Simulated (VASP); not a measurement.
# NaCl (Fm-3m) in VASP: single point with PBEsol

Aim: the single point of NaCl with PBEsol.

Program: VASP 6.6.1. These are calculated values, not measurements. Logs are shortened: lines on timing, memory, paths and dates and some standing lists are left out, and cuts for length are marked.

## 1. The cell of the first run

Symmetry: Fm-3m, No. 225, cubic system. The conventional cell has a = 5.602 Å, b = 5.602 Å, c = 5.602 Å, α = 90.00°, β = 90.00°, γ = 90.00°. Na (site symmetry m-3m) has 6 Cl at 2.80 Å within 3.7 Å. Cl (site symmetry m-3m) has 6 Na at 2.80 Å within 3.7 Å.

## 2. Single point, PBEsol

INCAR reads:

```
SYSTEM = NaCl
PREC = Accurate
ENCUT = 500
EDIFF = 1E-6
ISMEAR = 0
SIGMA = 0.02
LREAL = .False.
LASPH = .True.
NELM = 120
ALGO = Normal
ISIF = 2
LWAVE = .False.
LCHARG = .False.
GGA = PS
NBANDS = 14
GGA_COMPAT = .False.
```

KPOINTS reads:

```
Automatic mesh
0
Gamma
  6 6 6
  0 0 0
```

POSCAR reads:

```
NaCl
1.0
    0.0000000000      2.8008969596      2.8008969596
    2.8008969596      0.0000000000      2.8008969596
    2.8008969596      2.8008969596      0.0000000000
Na Cl
1 1
Direct
    0.0000000000      0.0000000000      0.0000000000
    0.5000000000      0.5000000000      0.5000000000
```

Potentials or basis: VASP PAW PBE potentials, release 64 (Na_pv, Cl).

Started as:

```
> cat potpaw_PBE.64/Na_pv/POTCAR potpaw_PBE.64/Cl/POTCAR > POTCAR
> mpirun -np 1 vasp_std > vasp.out
```

OUTCAR:

```text
SYSTEM = NaCl
   PREC = Accurate
   ENCUT = 500
   EDIFF = 1E-6
   ISMEAR = 0
   LREAL = .False.
   LASPH = .True.
   NELM = 120
   ISIF = 2
   GGA = PS

 ion  position               nearest neighbor table
   1  0.000  0.000  0.000-
   2  0.500  0.500  0.500-

  LATTYP: Found a face centered cubic cell.
 ALAT       =     5.6017939192

  Lattice vectors:

 A1 = (   0.0000000000,   2.8008969596,   2.8008969596)
 A2 = (   2.8008969596,   0.0000000000,   2.8008969596)
 A3 = (   2.8008969596,   2.8008969596,   0.0000000000)

Analysis of symmetry for initial positions (statically):
=====================================================================
 Subroutine PRICEL returns:
 Original cell was already a primitive cell.

 Routine SETGRP: Setting up the symmetry group for a
 face centered cubic supercell.

 Subroutine GETGRP returns: Found 48 space group operations
 (whereof 48 operations were pure point group operations)
 out of a pool of 48 trial point group operations.

The static configuration has the point symmetry O_h .

Analysis of symmetry for dynamics (positions and initial velocities):
=====================================================================
 Subroutine PRICEL returns:
 Original cell was already a primitive cell.

 Routine SETGRP: Setting up the symmetry group for a
 face centered cubic supercell.

 Subroutine GETGRP returns: Found 48 space group operations
 (whereof 48 operations were pure point group operations)
 out of a pool of 48 trial point group operations.

The dynamic configuration has the point symmetry O_h .

 Subroutine INISYM returns: Found 48 space group operations
 (whereof 48 operations are pure point group operations),
 and found     1 'primitive' translations

----------------------------------------------------------------------------------------

                                     Primitive cell

  volume of cell :      43.9462

  direct lattice vectors                    reciprocal lattice vectors
     0.000000000  2.800896960  2.800896960    -0.178514243  0.178514243  0.178514243
     2.800896960  0.000000000  2.800896960     0.178514243 -0.178514243  0.178514243
     2.800896960  2.800896960  0.000000000     0.178514243  0.178514243 -0.178514243

  length of vectors
     3.961066467  3.961066467  3.961066467     0.309195738  0.309195738  0.309195738

  position of ions in fractional coordinates (direct lattice)
     0.000000000  0.000000000  0.000000000
     0.500000000  0.500000000  0.500000000

  ion indices of the primitive-cell ions
   primitive index   ion index
                 1           1
                 2           2

----------------------------------------------------------------------------------------

 KPOINTS: Automatic mesh

Automatic generation of k-mesh.
 Grid dimensions read from file:
 generate k-points for:    6    6    6

 Generating k-lattice:

  Cartesian coordinates                     Fractional coordinates (reciprocal lattice)
    -0.029752374  0.029752374  0.029752374     0.166666667  0.000000000  0.000000000
     0.029752374 -0.029752374  0.029752374     0.000000000  0.166666667  0.000000000
     0.029752374  0.029752374 -0.029752374     0.000000000  0.000000000  0.166666667

  Length of vectors
     0.051532623  0.051532623  0.051532623

  Shift w.r.t. Gamma in fractional coordinates (k-lattice)
     0.000000000  0.000000000  0.000000000

 Subroutine IBZKPT returns following result:
 ===========================================

 Found     16 irreducible k-points:

 Following reciprocal coordinates:
            Coordinates               Weight
  0.000000  0.000000  0.000000      1.000000
  0.166667  0.000000  0.000000      8.000000
  0.333333  0.000000  0.000000      8.000000
  0.500000  0.000000  0.000000      4.000000
  0.166667  0.166667  0.000000      6.000000
  0.333333  0.166667  0.000000     24.000000
[... 8 lines left out ...]
 -0.333333  0.333333  0.166667     24.000000
 -0.333333  0.500000  0.166667     12.000000
   k-points           NKPTS =     16   k-points in BZ     NKDIM =     16   number of bands    NBANDS=     14
   number of dos      NEDOS =    301   number of ions     NIONS =      2
   total plane-waves  NPLWV =  27000
   dimension x,y,z NGX =    30 NGY =   30 NGZ =   30
   dimension x,y,z NGXF=    60 NGYF=   60 NGZF=   60
   ions per type =               1   1
   NGX,Y,Z   is equivalent  to a cutoff of  12.59, 12.59, 12.59 a.u.
   NGXF,Y,Z  is equivalent  to a cutoff of  25.18, 25.18, 25.18 a.u.
 SYSTEM =  NaCl
   PREC   = accura    normal or accurate (medium, high low for compatibility)
   ISTART =      0    job   : 0-new  1-cont  2-samecut
   ICHARG =      2    charge: 1-file 2-atom 10-const
   ISPIN  =      1    spin polarized calculation?
   LNONCOLLINEAR =      F non collinear calculations
   LSORBIT =      F    spin-orbit coupling
   LASPH  =      T    aspherical Exc in radial PAW
   ENCUT  =  500.0 eV  36.75 Ry    6.06 a.u.   7.22  7.22  7.22*2*pi/ulx,y,z
   NELM   =    120;   NELMIN=  2; NELMDL= -5     # of ELM steps
   EDIFF  = 0.1E-05   stopping-criterion for ELM
   LREAL  =      F    real-space projection
   EDIFFG = 0.1E-04   stopping-criterion for IOM
   NSW    =      0    number of steps for IOM
   IBRION =     -1    ionic relax: 0-MD 1-quasi-New 2-CG
   NFREE  =      0    steps in history (QN), initial steepest desc. (CG)
   ISIF   =      2    stress and relaxation
   ISYM   =      2    0-nonsym 1-usesym 2-fastsym
   POTIM  = 0.5000    time-step for ionic-motion
   TEBEG  =    0.0;   TEEND  =   0.0 temperature during run
   PSTRESS=    0.0 pullay stress
   NELECT =      14.0000    total number of electrons
   NUPDOWN=      -1.0000    fix difference up-down
   EMIN   =  10.00;   EMAX   =-10.00  energy-range for DOS
   EFERMI =   0.00;   METHOD = LEGACY
   ISMEAR =     0;   SIGMA  =   0.02  broadening in eV -4-tet -1-fermi 0-gaus
   EFERMI_NEDOS =   21; number of points for ismear=-14 and -15
   IALGO  =     38    algorithm
   IMIX   =      4    mixing-type and parameters
     AMIX     =   0.40;   BMIX     =  1.00
     AMIX_MAG =   1.60;   BMIX_MAG =  1.00
  volume/ion in A,a.u.               =      21.97       148.28
  Fermi-wavevector in a.u.,A,eV,Ry     =   1.118091  2.112885 17.009009  1.250127
  Thomas-Fermi vector in A             =   2.254719
   LORBIT       =      0    0 simple, 1 ext, 2 COOP (PROOUT), +10 PAW based schemes
   GGA     = PS    functional components
   LHFCALC =     F    Hartree Fock is set to
   AEXX    =    0.0000 exact exchange contribution
   IVDW    =     0    specifies the selected vdW correction
   LEPSILON=     F    determine dielectric tensor
   LRPA    =     F    only Hartree local field effects (RPA)
 non-spin polarized calculation
 Gauss-broadening in eV      SIGMA  =   0.02
  energy-cutoff  :      500.00
  volume of cell :       43.95
 maximum number of plane-waves:      1139
 NGX is ok and might be reduce to    30

 number of electron      14.0000004 magnetization

 Free energy of the ion-electron system (eV)
  ---------------------------------------------------
  ext. energy  EPLUGINS =         0.00000000
  ---------------------------------------------------
  free energy    TOTEN  =        -6.99819509 eV

  energy without entropy =       -6.99819509  energy(sigma->0) =       -6.99819509

 E-fermi :  -0.4779     XC(G=0):  -8.4238

 val. band max:       -0.6659028403   @ k =   0.0000   0.0000   0.0000
 cond. band min:       4.3407258082   @ k =   0.0000   0.0000   0.0000
 fundamental gap:      5.0066286485
 Fermi energy:        -0.4778564519

 k-point     1 :       0.0000    0.0000    0.0000
  band No.  band energies     occupation
      1     -21.2798      2.00000
      2     -21.2798      2.00000
      3     -21.2798      2.00000
      4     -13.3578      2.00000
      5      -0.6659      2.00000
      6      -0.6659      2.00000
      7      -0.6659      2.00000
      8       4.3407      0.00000
      9      10.3506      0.00000
     10      10.3506      0.00000
     11      10.3506      0.00000
     12      12.5984      0.00000
     13      12.5984      0.00000
     14      14.0050      0.00000

 k-point     2 :       0.1667    0.0000    0.0000
  band No.  band energies     occupation
      1     -21.2884      2.00000
      2     -21.2804      2.00000
      3     -21.2804      2.00000
      4     -13.2700      2.00000
      5      -1.3059      2.00000
      6      -0.7396      2.00000
      7      -0.7396      2.00000
      8       5.1770      0.00000
      9       9.5333      0.00000
     10      10.6455      0.00000
     11      10.6455      0.00000
     12      12.2690      0.00000
     13      12.2690      0.00000
     14      15.2264      0.00000

 k-point     3 :       0.3333    0.0000    0.0000
  band No.  band energies     occupation
      1     -21.3052      2.00000
      2     -21.2816      2.00000
      3     -21.2816      2.00000
      4     -13.0862      2.00000
      5      -2.2870      2.00000
      6      -0.8798      2.00000
      7      -0.8798      2.00000
      8       6.2657      0.00000
      9       9.3656      0.00000
     10      10.4756      0.00000
     11      10.4756      0.00000
     12      13.3669      0.00000
     13      13.3669      0.00000
     14      14.5719      0.00000
[... 188 lines left out ...]
 k-point    15 :      -0.3333    0.3333    0.1667
  band No.  band energies     occupation
      1     -21.3027      2.00000
      2     -21.2925      2.00000
      3     -21.2868      2.00000
      4     -12.9387      2.00000
      5      -2.2227      2.00000
      6      -1.7101      2.00000
      7      -1.2300      2.00000
      8       8.1249      0.00000
      9       8.4845      0.00000
     10       9.2114      0.00000
     11      11.1741      0.00000
     12      13.5490      0.00000
     13      14.9985      0.00000
     14      16.0807      0.00000

 k-point    16 :      -0.3333    0.5000    0.1667
  band No.  band energies     occupation
      1     -21.2993      2.00000
      2     -21.2925      2.00000
      3     -21.2909      2.00000
      4     -12.9260      2.00000
      5      -2.1877      2.00000
      6      -1.6320      2.00000
      7      -1.4230      2.00000
      8       7.7041      0.00000
      9       8.0684      0.00000
     10       9.7588      0.00000
     11      11.3887      0.00000
     12      14.5462      0.00000
     13      15.6405      0.00000
     14      15.7113      0.00000

------------------------ aborting loop because EDIFF is reached ----------------------------------------

  FORCE on cell =-STRESS in cart. coord.  units (eV):
  Direction    XX          YY          ZZ          XY          YZ          ZX
  --------------------------------------------------------------------------------------
  -------------------------------------------------------------------------------------
  Total        0.0004278      0.0004278      0.0004278      0.0000000     -0.0000000      0.0000000
  in kB        0.0155960      0.0155960      0.0155960      0.0000000     -0.0000000      0.0000000
  external PRESSURE =       0.0155960 kB  Pullay stress =       0.0000000 kB

 VOLUME and BASIS-vectors are now :
 -----------------------------------------------------------------------------
  energy-cutoff  :      500.00
  volume of cell :       43.95
      direct lattice vectors                 reciprocal lattice vectors
     0.000000000  2.800896960  2.800896960    -0.178514243  0.178514243  0.178514243
     2.800896960  0.000000000  2.800896960     0.178514243 -0.178514243  0.178514243
     2.800896960  2.800896960  0.000000000     0.178514243  0.178514243 -0.178514243

 POSITION                                       TOTAL-FORCE (eV/Angst)
 -----------------------------------------------------------------------------------
      0.00000      0.00000      0.00000         0.000000      0.000000      0.000000
      2.80090      2.80090      2.80090         0.000000     -0.000000     -0.000000
 -----------------------------------------------------------------------------------
    total drift:                               -0.000000      0.000000      0.000000

  FREE ENERGIE OF THE ION-ELECTRON SYSTEM (eV)
  ---------------------------------------------------
  free  energy   TOTEN  =        -6.9981950910 eV

  energy  without entropy=       -6.9981950910  energy(sigma->0) =       -6.99819509
```

It took 8.2 s on 1 thread of AMD EPYC 7R13 (Zen 3), shared host; peak memory 0.13 GiB.

Results:

| Quantity | Value |
| --- | --- |
| Free energy | -6.9982 eV |
| Pressure | 0.0 GPa |
| Band gap on the k mesh | 5.01 eV |

Levels at points of the mesh, in eV from the valence-band top:
| k point | band 5 | band 6 | band 7 | band 8 | band 9 | band 10 |
| --- | --- | --- | --- | --- | --- | --- |
| (0.00, 0.00, 0.00) | 0.00 | 0.00 | 0.00 | 5.01 | 11.02 | 11.02 |
| (0.50, 0.00, 0.00) | -2.03 | -0.28 | -0.28 | 7.11 | 10.66 | 10.91 |
| (0.50, 0.50, 0.00) | -1.76 | -0.63 | -0.63 | 7.49 | 7.87 | 11.27 |

Caveat: the PAW data sets were made with another functional, which shifts forces and pressure a little. A hybrid or GW would open this gap; PBEsol tends to underestimate it.
